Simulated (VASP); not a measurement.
Write the native input for VASP 6.6.1 that does the following.

```
Task                   : single point
Functional             : PBE
Potentials or basis    : VASP PAW PBE potentials, release 64 (Mn_pv, O)
Cutoff                 : 600 eV
k mesh                 : 9 × 9 × 9
Occupations            : methfessel-paxton, width 0.05 eV
Spin                   : collinear spin, ferromagnetic start
Starting moments       : [4.0, 0.0] μB
Dipole correction      : no
Further INCAR settings : ALGO = Normal; EDIFF = 1e-06; NBANDS = 20
```

The structure of MnO lies in POSCAR:

```
MnO
1.0
    3.1437970000      0.0000000000      0.0000000000
    1.5718985000      2.7226080663      0.0000000000
    1.5718985000      0.9075360221      2.5668995016
Mn O
1 1
Direct
    0.0000000000      0.0000000000      0.0000000000
    0.5000000000      0.5000000000      0.5000000000
```

One way to write it, as run:

INCAR

```
SYSTEM = MnO
PREC     = Accurate       ! precision mode
ENCUT    = 600            ! plane-wave cutoff, eV
EDIFF    = 1E-6           ! SCF threshold, eV
ISMEAR   = 1              ! smearing method
SIGMA    = 0.05           ! smearing width, eV
LREAL    = .False.        ! projectors in reciprocal space
LASPH    = .True.         ! aspherical terms in the spheres
NELM     = 200            ! most SCF steps
ALGO     = Normal         ! electronic algorithm
ISIF     = 2              ! what is computed and relaxed
LWAVE    = .False.        ! write WAVECAR
LCHARG   = .False.        ! write CHGCAR
ISPIN    = 2              ! spin polarisation
MAGMOM   = 4 0            ! initial moments
LORBIT   = 11             ! projections on sites
LMAXMIX  = 4              ! l up to which the mixer works
GGA      = PE             ! functional
NBANDS   = 20             ! bands
GGA_COMPAT= .False.
```

KPOINTS

```
regular mesh
0
Gamma
  9 9 9
  0 0 0
```

Potentials or basis: VASP PAW PBE potentials, release 64 (Mn_pv, O).

Run with:

```sh
$ cat potpaw_PBE.64/Mn_pv/POTCAR potpaw_PBE.64/O/POTCAR > POTCAR
$ mpirun -np 1 vasp_std > vasp.out
```

Results of the run:

```yaml
Pressure: -1.0 GPa
Net_moment: 4.73 μB per cell
Site_moments: Mn +4.30; O +0.19 μB
Valence_electrons_inside_the_program's_atomic_spheres: Mn 11.36; O 4.97
```

Caveat: a cell with one magnetic atom can't hold antiferromagnetic order, which such compounds often take.

It took 35 s on 1 thread of Intel Xeon 8481C, with other jobs on the host, peak memory 0.19 GiB.
